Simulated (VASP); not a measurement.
# Ti (Pm-3m) in VASP: notebook

Runs on Ti. Level: r2SCAN. Tasks: single point.

Everything below comes from runs of VASP 6.6.1. Logs are shortened: lines on timing, memory, paths and dates and some standing lists are left out, and cuts for length are marked.

**1. The cell of the first run**

The structure is cubic, space group Pm-3m (No. 221). The conventional cell has a = 2.725 Å, b = 2.725 Å, c = 2.725 Å, α = 90.00°, β = 90.00°, γ = 90.00°. Within 3.6 Å of Ti (site symmetry m-3m) lie 6 Ti at 2.73 Å.

This isn't the form of Ti at room conditions, which is hcp.

**2. Single point, r2SCAN, collinear spin (20.24 Å³/atom)**

Input file POSCAR:

```
Ti
1.0
    2.7252785801      0.0000000000      0.0000000000
    0.0000000000      2.7252785801      0.0000000000
    0.0000000000      0.0000000000      2.7252785801
Ti
1
Direct
    0.0000000000      0.0000000000      0.0000000000
```

Input file INCAR.step1:

```
ALGO = Normal
EDIFF = 1E-4
ENCUT = 520
GGA = PE
ISMEAR = -1
ISPIN = 2
LASPH = T
LCHARG = F
LMAXMIX = 4
LREAL = F
LWAVE = T
MAGMOM = 1.271
NBANDS = 16
NELM = 150
PREC = Accurate
SIGMA = 0.05
```

Input file INCAR.step2:

```
ALGO = Normal
EDIFF = 1E-6
ENCUT = 520
ISIF = 2
ISMEAR = -1
ISPIN = 2
ISTART = 1
LASPH = T
LCHARG = F
LMAXMIX = 4
LMIXTAU = T
LORBIT = 11
LREAL = F
LWAVE = F
MAGMOM = 1.271
METAGGA = R2SCAN
NBANDS = 16
NELM = 150
PREC = Accurate
SIGMA = 0.05
```

Input file KPOINTS:

```
k-points
0
Gamma
  19 19 19
```

Potentials or basis: VASP PAW PBE potentials, release 64 (Ti_sv).

Started as:

```
> cat potpaw_PBE.64/Ti_sv/POTCAR > POTCAR
> cp INCAR.step1 INCAR
> mpirun -np 1 vasp_std > vasp.out
> cp INCAR.step2 INCAR
> mpirun -np 1 vasp_std > vasp.out
```

OUTCAR:

```text
EDIFF = 1E-6
   ENCUT = 520
   ISIF = 2
   ISMEAR = -1
   ISPIN = 2
   ISTART = 1
   LASPH = T
   LORBIT = 11
   LREAL = F
   METAGGA = R2SCAN
   NELM = 150
   PREC = Accurate

 ion  position               nearest neighbor table
   1  0.000  0.000  0.000-

  LATTYP: Found a simple cubic cell.
 ALAT       =     2.7252785801

  Lattice vectors:

 A1 = (   2.7252785801,   0.0000000000,   0.0000000000)
 A2 = (   0.0000000000,   2.7252785801,   0.0000000000)
 A3 = (   0.0000000000,   0.0000000000,   2.7252785801)

Analysis of symmetry for initial positions (statically):
=====================================================================
 Subroutine PRICEL returns:
 Original cell was already a primitive cell.

 Routine SETGRP: Setting up the symmetry group for a
 simple cubic supercell.

 Subroutine GETGRP returns: Found 48 space group operations
 (whereof 48 operations were pure point group operations)
 out of a pool of 48 trial point group operations.

The static configuration has the point symmetry O_h .

Analysis of symmetry for dynamics (positions and initial velocities):
=====================================================================
 Subroutine PRICEL returns:
 Original cell was already a primitive cell.

 Routine SETGRP: Setting up the symmetry group for a
 simple cubic supercell.

 Subroutine GETGRP returns: Found 48 space group operations
 (whereof 48 operations were pure point group operations)
 out of a pool of 48 trial point group operations.

The dynamic configuration has the point symmetry O_h .

Analysis of structural, dynamic, and magnetic symmetry:
=====================================================================
 Subroutine PRICEL returns:
 Original cell was already a primitive cell.

 Routine SETGRP: Setting up the symmetry group for a
 simple cubic supercell.

 Subroutine GETGRP returns: Found 48 space group operations
 (whereof 48 operations were pure point group operations)
 out of a pool of 48 trial point group operations.

The overall configuration has the point symmetry O_h .

 Subroutine INISYM returns: Found 48 space group operations
 (whereof 48 operations are pure point group operations),
 and found     1 'primitive' translations

----------------------------------------------------------------------------------------

                                     Primitive cell

  volume of cell :      20.2410

[... 99 lines left out ...]
   EMIN   =  10.00;   EMAX   =-10.00  energy-range for DOS
   EFERMI =   0.00;   METHOD = LEGACY
   ISMEAR =    -1;   SIGMA  =   0.05  broadening in eV -4-tet -1-fermi 0-gaus
   EFERMI_NEDOS =   21; number of points for ismear=-14 and -15
   IALGO  =     38    algorithm
   IMIX   =      4    mixing-type and parameters
     AMIX     =   0.40;   BMIX     =  1.00
     AMIX_MAG =   1.60;   BMIX_MAG =  1.00
  volume/ion in A,a.u.               =      20.24       136.59
  Fermi-wavevector in a.u.,A,eV,Ry     =   1.375280  2.598902 25.733978  1.891394
  Thomas-Fermi vector in A             =   2.500630
   LORBIT       =     11    0 simple, 1 ext, 2 COOP (PROOUT), +10 PAW based schemes
   METAGGA = R2SCAN    functional components
   LHFCALC =     F    Hartree Fock is set to
   AEXX    =    0.0000 exact exchange contribution
   IVDW    =     0    specifies the selected vdW correction
   LEPSILON=     F    determine dielectric tensor
   LRPA    =     F    only Hartree local field effects (RPA)
 spin polarized calculation
  energy-cutoff  :      520.00
  volume of cell :       20.24
 maximum number of plane-waves:       556
   NGX = 11   NGY = 11   NGZ = 11

 number of electron      12.0000012 magnetization       1.6779454

 Free energy of the ion-electron system (eV)
  ---------------------------------------------------
  ext. energy  EPLUGINS =         0.00000000
  ---------------------------------------------------
  free energy    TOTEN  =       -12.18706616 eV

  energy without entropy =      -12.18066165  energy(sigma->0) =      -12.18386390

 E-fermi :   7.1017     XC(G=0): -11.4672

 val. band max:        7.0905759876   @ k =   0.4211   0.1579   0.0000
 cond. band min:       7.1090565208   @ k =   0.4211   0.1053   0.0526
 fundamental gap:      0.0184805331
 Fermi energy:         7.1017354755

 spin component 1

 k-point     1 :       0.0000    0.0000    0.0000
  band No.  band energies     occupation
      1     -52.9598      1.00000
      2     -27.8088      1.00000
      3     -27.8088      1.00000
      4     -27.8088      1.00000
      5       0.3696      1.00000
      6       4.2483      1.00000
[... 435 lines left out ...]
      5       2.6799      1.00000
      6       4.8447      1.00000
[... 8 lines left out ...]
     15      27.9836      0.00000
     16      31.2026      0.00000

 [... further k-points ...]

 spin component 2

 k-point     1 :       0.0000    0.0000    0.0000
  band No.  band energies     occupation
      1     -51.4726      1.00000
      2     -26.3579      1.00000
      3     -26.3579      1.00000
      4     -26.3579      1.00000
      5       1.3428      1.00000
      6       7.1176      0.42140
[... 435 lines left out ...]
      5       3.7915      1.00000
      6       7.6427      0.00002
[... 8 lines left out ...]
     15      29.8545      0.00000
     16      32.7265      0.00000

 [... further k-points ...]

------------------------ aborting loop because EDIFF is reached ----------------------------------------

  FORCE on cell =-STRESS in cart. coord.  units (eV):
  Direction    XX          YY          ZZ          XY          YZ          ZX
  --------------------------------------------------------------------------------------
  -------------------------------------------------------------------------------------
  Total       -0.2826295     -0.2826295     -0.2826295      0.0000000     -0.0000000      0.0000000
  in kB      -22.3715124    -22.3715124    -22.3715124      0.0000000     -0.0000000      0.0000000
  external PRESSURE =     -22.3715124 kB  Pullay stress =       0.0000000 kB

 VOLUME and BASIS-vectors are now :
 -----------------------------------------------------------------------------
  energy-cutoff  :      520.00
  volume of cell :       20.24
      direct lattice vectors                 reciprocal lattice vectors
     2.725278580  0.000000000  0.000000000     0.366934965  0.000000000  0.000000000
     0.000000000  2.725278580  0.000000000     0.000000000  0.366934965  0.000000000
     0.000000000  0.000000000  2.725278580     0.000000000  0.000000000  0.366934965

 POSITION                                       TOTAL-FORCE (eV/Angst)
 -----------------------------------------------------------------------------------
      0.00000      0.00000      0.00000         0.000000      0.000000      0.000000
 -----------------------------------------------------------------------------------
    total drift:                                0.000000      0.000000      0.000000

  FREE ENERGIE OF THE ION-ELECTRON SYSTEM (eV)
  ---------------------------------------------------
  free  energy   TOTEN  =       -12.1870661565 eV

  energy  without entropy=      -12.1806616502  energy(sigma->0) =      -12.18386390

 total charge

# of ion       s       p       d       tot
------------------------------------------
    1        2.218   6.084   1.942  10.244

 magnetization (x)

# of ion       s       p       d       tot
------------------------------------------
    1        0.062   0.056   1.203   1.321
```

Run time: 4.5 min. Hardware: 1 thread of Intel Xeon Platinum 8488C (Sapphire Rapids), shared host; peak memory 0.21 GiB.

Results:

```yaml
Free_energy: -12.1871 eV
Pressure: -2.2 GPa
Net_moment: 1.68 μB per cell
Site_moments: Ti +1.32 μB
Valence_electrons_inside_the_program's_atomic_spheres: Ti 10.24
```

Caveat: the PAW data sets were made with another functional, which shifts forces and pressure a little.

**3. Single point, r2SCAN, collinear spin (21.02 Å³/atom)**

This run uses another cell than the first one, of 21.02 Å³/atom.

Input file POSCAR:

```
Ti
1.0
    2.7597794399      0.0000000000      0.0000000000
    0.0000000000      2.7597794399      0.0000000000
    0.0000000000      0.0000000000      2.7597794399
Ti
1
Direct
    0.0000000000      0.0000000000      0.0000000000
```

Input file INCAR.step1:

```
PREC     = Accurate       # precision mode
ENCUT    = 520            # plane-wave cutoff, eV
ISMEAR   = -1             # smearing method
SIGMA    = 0.05           # smearing width, eV
LREAL    = F              # projectors in reciprocal space
LASPH    = T              # aspherical terms in the spheres
NELM     = 150            # most SCF steps
ISPIN    = 2              # spin polarisation
MAGMOM   = 1.271          # initial moments
LMAXMIX  = 4              # l up to which the mixer works
NBANDS   = 16             # bands
GGA      = PE             # functional
ALGO     = Normal         # electronic algorithm
EDIFF    = 1E-4           # SCF threshold, eV
LWAVE    = T              # write WAVECAR
LCHARG   = F              # write CHGCAR
```

Input file INCAR.step2:

```
PREC     = Accurate       # precision mode
ENCUT    = 520            # plane-wave cutoff, eV
EDIFF    = 1E-6           # SCF threshold, eV
ISMEAR   = -1             # smearing method
SIGMA    = 0.05           # smearing width, eV
LREAL    = F              # projectors in reciprocal space
LASPH    = T              # aspherical terms in the spheres
NELM     = 150            # most SCF steps
ALGO     = Normal         # electronic algorithm
ISIF     = 2              # what is computed and relaxed
LWAVE    = F              # write WAVECAR
LCHARG   = F              # write CHGCAR
ISPIN    = 2              # spin polarisation
MAGMOM   = 1.271          # initial moments
LORBIT   = 11             # projections on sites
LMAXMIX  = 4              # l up to which the mixer works
METAGGA  = R2SCAN         # meta-GGA
LMIXTAU  = T            
NBANDS   = 16             # bands
ISTART   = 1
```

Input file KPOINTS:

```
Automatic mesh
0
Gamma
  19 19 19
```

Potentials or basis: VASP PAW PBE potentials, release 64 (Ti_sv).

Started as:

```
> cat potpaw_PBE.64/Ti_sv/POTCAR > POTCAR
> cp INCAR.step1 INCAR
> mpirun -np 1 vasp_std > vasp.out
> cp INCAR.step2 INCAR
> mpirun -np 1 vasp_std > vasp.out
```

OUTCAR:

```text
PREC = Accurate
   ENCUT = 520
   EDIFF = 1E-6
   ISMEAR = -1
   LREAL = F
   LASPH = T
   NELM = 150
   ISIF = 2
   ISPIN = 2
   LORBIT = 11
   METAGGA = R2SCAN
   ISTART = 1

 ion  position               nearest neighbor table
   1  0.000  0.000  0.000-

  LATTYP: Found a simple cubic cell.
 ALAT       =     2.7597794399

  Lattice vectors:

 A1 = (   2.7597794399,   0.0000000000,   0.0000000000)
 A2 = (   0.0000000000,   2.7597794399,   0.0000000000)
 A3 = (   0.0000000000,   0.0000000000,   2.7597794399)

Analysis of symmetry for initial positions (statically):
[... 1117 lines left out ...]
  -------------------------------------------------------------------------------------
  Total       -0.5599900     -0.5599900     -0.5599900      0.0000000      0.0000000      0.0000000
  in kB      -42.6842548    -42.6842548    -42.6842548      0.0000000      0.0000000      0.0000000
  external PRESSURE =     -42.6842548 kB  Pullay stress =       0.0000000 kB

 VOLUME and BASIS-vectors are now :
 -----------------------------------------------------------------------------
  energy-cutoff  :      520.00
  volume of cell :       21.02
      direct lattice vectors                 reciprocal lattice vectors
     2.759779440  0.000000000  0.000000000     0.362347797  0.000000000  0.000000000
     0.000000000  2.759779440  0.000000000     0.000000000  0.362347797  0.000000000
     0.000000000  0.000000000  2.759779440     0.000000000  0.000000000  0.362347797

 POSITION                                       TOTAL-FORCE (eV/Angst)
 -----------------------------------------------------------------------------------
      0.00000      0.00000      0.00000         0.000000      0.000000      0.000000
 -----------------------------------------------------------------------------------
    total drift:                               -0.000000     -0.000000      0.000000

  FREE ENERGIE OF THE ION-ELECTRON SYSTEM (eV)
  ---------------------------------------------------
  free  energy   TOTEN  =       -12.1715835495 eV

  energy  without entropy=      -12.1644387211  energy(sigma->0) =      -12.16801114

 total charge

# of ion       s       p       d       tot
------------------------------------------
    1        2.214   6.078   1.919  10.211

 magnetization (x)

# of ion       s       p       d       tot
------------------------------------------
    1        0.061   0.055   1.217   1.334
```

It took 4.1 min on 1 thread of Intel Xeon Platinum 8488C (Sapphire Rapids), shared host; peak memory 0.23 GiB.

Results:

```yaml
Free_energy: -12.1716 eV
Pressure: -4.3 GPa
Net_moment: 1.71 μB per cell
Site_moments: Ti +1.33 μB
Valence_electrons_inside_the_program's_atomic_spheres: Ti 10.21
```

Caveat: the cell stands under tension; the PAW data sets were made with another functional, which shifts forces and pressure a little.

**4. Single point, r2SCAN, collinear spin (21.80 Å³/atom)**

This run uses another cell than the first one, of 21.80 Å³/atom.

Input file POSCAR:

```
Ti
1.0
    2.7934386040      0.0000000000      0.0000000000
    0.0000000000      2.7934386040      0.0000000000
    0.0000000000      0.0000000000      2.7934386040
Ti
1
Direct
    0.0000000000      0.0000000000      0.0000000000
```

Input file INCAR.step1:

```
SYSTEM = Ti
ALGO = Normal
EDIFF = 1E-4
ENCUT = 520
GGA = PE
ISMEAR = -1
ISPIN = 2
LASPH = .TRUE.
LCHARG = .FALSE.
LMAXMIX = 4
LREAL = .FALSE.
LWAVE = .TRUE.
MAGMOM = 1.271
NBANDS = 16
NELM = 150
PREC = Accurate
SIGMA = 0.05
```

Input file INCAR.step2:

```
SYSTEM = Ti
ALGO = Normal
EDIFF = 1E-6
ENCUT = 520
ISIF = 2
ISMEAR = -1
ISPIN = 2
ISTART = 1
LASPH = .TRUE.
LCHARG = .FALSE.
LMAXMIX = 4
LMIXTAU = .TRUE.
LORBIT = 11
LREAL = .FALSE.
LWAVE = .FALSE.
MAGMOM = 1.271
METAGGA = R2SCAN
NBANDS = 16
NELM = 150
PREC = Accurate
SIGMA = 0.05
```

Input file KPOINTS:

```
k-points
0
G
  19 19 19
  0 0 0
```

Started as:

```
> cat potpaw_PBE.64/Ti_sv/POTCAR > POTCAR
> cp INCAR.step1 INCAR
> mpirun -np 1 vasp_std > vasp.out
> cp INCAR.step2 INCAR
> mpirun -np 1 vasp_std > vasp.out
```

Wall time 4 min (1 thread of Intel Xeon Platinum 8488C (Sapphire Rapids), shared host); peak memory 0.23 GiB.

Results (log left out):

```
Free energy                                           : -12.1469 eV
Pressure                                              : -6.0 GPa
Net moment                                            : 1.75 μB per cell
Site moments                                          : Ti +1.35 μB
Valence electrons inside the program's atomic spheres : Ti 10.18
```

Levels at points of the mesh, in eV from the Fermi level:
Spin up:
```
           k point  band 5  band 6  band 7  band 8  band 9  band 10
(0.00, 0.00, 0.00)   -6.55   -2.74   -2.74    2.72    2.72     2.72
```
Spin down:
```csv
k point,band 2,band 3,band 4,band 5,band 6,band 7,band 8,band 9
"(0.00, 0.00, 0.00)",-33.57,-33.57,-33.57,-5.57,0.19,0.19,3.70,3.70
```

Caveat: the cell stands under tension; the PAW data sets were made with another functional, which shifts forces and pressure a little.

**5. The runs side by side**

```csv
cell,gap on the mesh (eV),pressure (GPa),moment (μB)
"a = 2.725 Å, 1 atom",none,-2.2,1.68
"a = 2.760 Å, 1 atom",none,-4.3,1.71
"a = 2.793 Å, 1 atom",none,-6.0,1.75
```

Alike in all rows: task single point; level r2SCAN; potentials or basis VASP PAW PBE potentials, release 64 (Ti_sv); spin collinear; k mesh 19 × 19 × 19; cutoff (eV) 520; smearing fermi-dirac 0.05 eV.

Caveats: the PAW data sets were made with another functional, which shifts forces and pressure a little; the cell stands under tension (at least some runs).

Absolute energies hang on the potentials; compare differences alone.
